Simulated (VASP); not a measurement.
Input of a VASP 6.6.1 run:

File INCAR:

```
SYSTEM = B8Rh15
PREC = Accurate ; ENCUT = 420
EDIFF = 1E-6 ; ISMEAR = 0
SIGMA = 0.1 ; LREAL = .FALSE.
LASPH = .TRUE. ; NELM = 120
ALGO = Normal ; ISIF = 2
LWAVE = .FALSE. ; LCHARG = .FALSE.
GGA = PE ; NBANDS = 142
GGA_COMPAT = .FALSE.
```

File KPOINTS:

```
regular mesh
0
G
  3 2 2
  0 0 0
```

The input POSCAR:

```
B8Rh15
1.0
    5.4771950000      0.0000000000      0.0000000000
    0.0000000000      8.0440000000      0.0000000000
    0.0000000000      0.0000000000      7.5185120000
Rh B
15 8
Direct
    0.1234376355      0.1242394331      0.6183426987
    0.4060470734      0.3801755346      0.1306476601
    0.6182494872      0.1242529836      0.8903552990
    0.9135150383      0.3697767280      0.3734500923
    0.0006729722      0.1242350820      0.1283478699
    0.5194615127      0.3648413725      0.6306517832
    0.5160482692      0.1242737444      0.3716382976
    1.0297174010      0.3719280209      0.8808092612
    0.4059822592      0.8683695922      0.1306839704
    0.5711120382      0.6243014669      0.8902129836
    0.9134708551      0.8786773993      0.3734277474
   -0.0612813676      0.6242294878      0.1311051974
    0.5195153724      0.8836802586      0.6306073595
    0.3108561956      0.6242513675      0.4023439744
    1.0296907450      0.8765272253      0.8808181725
    0.7417546755      0.1243192442      0.6072682999
    0.7866709146      0.3624327449      0.0970231876
    0.2299961933      0.1242209100      0.8970804329
    0.2879309574      0.3412058677      0.4055291792
    0.5178754819      0.6242647936      0.6246169455
    0.7866106648      0.8860220040      0.0969979166
    0.2219550336      0.6241404774      0.9679593515
    0.2878887825      0.9073249627      0.4055553812
```

Potentials or basis: VASP PAW PBE potentials, release 64 (Rh_pv, B).

Run with:

```sh
$ cat potpaw_PBE.64/Rh_pv/POTCAR potpaw_PBE.64/B/POTCAR > POTCAR
$ mpirun -np 1 vasp_std > vasp.out
```

Q: Predict the largest force.

A: 0.121 eV/Å.

Q: Predict the pressure.

A: -18.5 GPa.

Stress tensor (GPa, compression positive):
```
-20.46   0.00  -0.17
  0.00 -18.39   0.00
 -0.17   0.00 -16.57
```

Caveat: the k points lie up to 0.42 Å⁻¹ apart, too coarse for converged energies and pressures of a metal.

The PBE single point behind this (23 atoms in its input) took 18 min of wall time on one MPI rank of Intel Xeon 8259CL. The host was shared with other jobs.
